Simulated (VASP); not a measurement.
The system is Zn.

```
Zn
1.0
     3.61511    0.00000    0.00000
    -1.80755    3.13078    0.00000
     0.00000    0.00000    4.10146
Zn
3
Direct
  0.22540 0.00000 0.33333
  0.00000 0.22540 0.66667
  0.77460 0.77460 0.00000
```

| Quantity | Value |
| --- | --- |
| Program | VASP 6.6.1 |
| Task | relaxation of cell and atoms |
| Functional | PBEsol |
| Potentials or basis | VASP PAW PBE potentials, release 64 (Zn) |
| Cutoff | 600 eV |
| k mesh | 6 × 6 × 4 |
| Occupations | gaussian, width 0.1 eV |
| Spin | no spin polarisation |

At the start: pressure 38.6 GPa; volume 15.47 Å³/atom.

Q: Where does the relaxation end?

A: Over 10 steps the energy falls by 1169.8 meV/atom and the volume is 16.96 Å³/atom (+9.6 %); space group P3_121 (No. 152, to 0.1 Å) before, Pm-3m (No. 221, to 0.1 Å).

The path:
```tsv
step	energy change (eV)	largest force (eV/Å)	pressure (GPa)	volume (Å³)
1	0.0000	7.8867	38.60	46.42
2	-2.5029	0.0030	-8.54	76.05
3	-3.0932	0.7201	-4.96	60.80
4	-3.0933	0.7603	-4.64	60.49
5	-3.2866	0.7190	-3.31	56.48
6	-3.4531	0.5136	1.15	50.63
7	-3.4566	0.4244	3.23	49.06
8	-3.4580	0.4546	2.49	49.55
9	-3.5038	0.1243	0.96	50.40
10	-3.5094	0.0206	0.31	50.88
```

Final structure:
```yaml
crystal:
  lattice:
    - [3.62379, 0.00000, 0.00000]
    - [-1.81190, 3.13830, 0.00000]
    - [0.00000, 0.00000, 4.47400]
  atoms:
    - { symbol: Zn, position: [0.33439, 0.00000, 0.33333] }
    - { symbol: Zn, position: [0.00000, 0.33439, 0.66667] }
    - { symbol: Zn, position: [0.66561, 0.66561, 0.00000] }
```

Caveat: the k points lie up to 0.35 Å⁻¹ apart in the final cell, too coarse for converged energies and pressures of a metal; the PAW data sets were made with another functional, which shifts forces and pressure a little.

Cost: the PBEsol cell relaxation behind this (3 atoms in its input) needed 91 s (wall time) on one MPI rank of AMD EPYC 9R45 (Zen 5). Command: `mpirun -np 1 vasp_std > vasp.out`. The host was shared with other jobs, which can slow a run.
